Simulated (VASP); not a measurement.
## TiO: single point with r2SCAN

The system is TiO.

```xyz
6
Lattice="3.8892 0.0000 0.0000 0.0000 3.8892 0.0000 0.0000 0.0000 3.8892" Properties=species:S:1:pos:R:3 pbc="T T T"
Ti    1.9446    1.9446    0.0000
Ti    0.0000    1.9446    1.9446
Ti    1.9446    0.0000    1.9446
O     0.0000    1.9446    0.0000
O     1.9446    0.0000    0.0000
O     0.0000    0.0000    1.9446
```

```json
{
 "Program": "VASP 6.6.1",
 "Task": "single point",
 "Functional": "r2SCAN",
 "Potentials or basis": "VASP PAW PBE potentials, release 64 (Ti_sv, O)",
 "Cutoff": "520 eV",
 "k mesh": "10 × 10 × 10",
 "Occupations": "gaussian, width 0.1 eV",
 "Spin": "collinear spin",
 "Starting moments": "[0.26, 0.26, 0.26, 0.0, 0.0, 0.0] μB",
 "Dipole correction": "no",
 "Further INCAR settings": "ALGO = Normal; EDIFF = 1e-06; NBANDS = 40"
}
```

```json
{
 "Pressure": "38.5 GPa",
 "Band gap on the k mesh": "zero (filled and empty bands overlap)",
 "Net moment": "0.01 μB per cell",
 "Valence electrons inside the program's atomic spheres": "Ti 10.55; O 5.18"
}
```

Levels at points of the mesh, in eV from the Fermi level:
Spin up:
```
           k point  band 24  band 25  band 26  band 27  band 28  band 29  band 30  band 31
(0.00, 0.00, 0.00)    -3.69    -3.69    -1.87    -1.87    -1.87     1.73     1.73     1.73
(0.50, 0.00, 0.00)    -4.43    -3.25    -1.41     0.48     0.48     1.01     1.61     1.95
(0.50, 0.50, 0.00)    -3.18    -1.65    -0.89    -0.02    -0.02     2.31     2.43     2.43
(0.50, 0.50, 0.50)    -3.67    -0.84    -0.84    -0.84     0.74     3.28     3.28     3.28
```
Spin down:
| k point | band 24 | band 25 | band 26 | band 27 | band 28 | band 29 | band 30 | band 31 |
| --- | --- | --- | --- | --- | --- | --- | --- | --- |
| (0.00, 0.00, 0.00) | -3.69 | -3.69 | -1.87 | -1.87 | -1.87 | 1.73 | 1.73 | 1.73 |
| (0.50, 0.00, 0.00) | -4.43 | -3.25 | -1.41 | 0.49 | 0.49 | 1.01 | 1.61 | 1.96 |
| (0.50, 0.50, 0.00) | -3.18 | -1.65 | -0.89 | -0.02 | -0.02 | 2.31 | 2.44 | 2.44 |
| (0.50, 0.50, 0.50) | -3.67 | -0.84 | -0.84 | -0.84 | 0.75 | 3.29 | 3.29 | 3.29 |

Wall time 13 min on 1 thread of AMD EPYC 7R13 Processor (Zen 3), with other jobs on the host, peak memory 0.29 GiB.

Caveat: the cell stands under pressure; the PAW data sets were made with another functional, which shifts forces and pressure a little; semilocal functionals often make such compounds metallic where correlation or magnetic order opens a gap, which also shifts bond lengths.
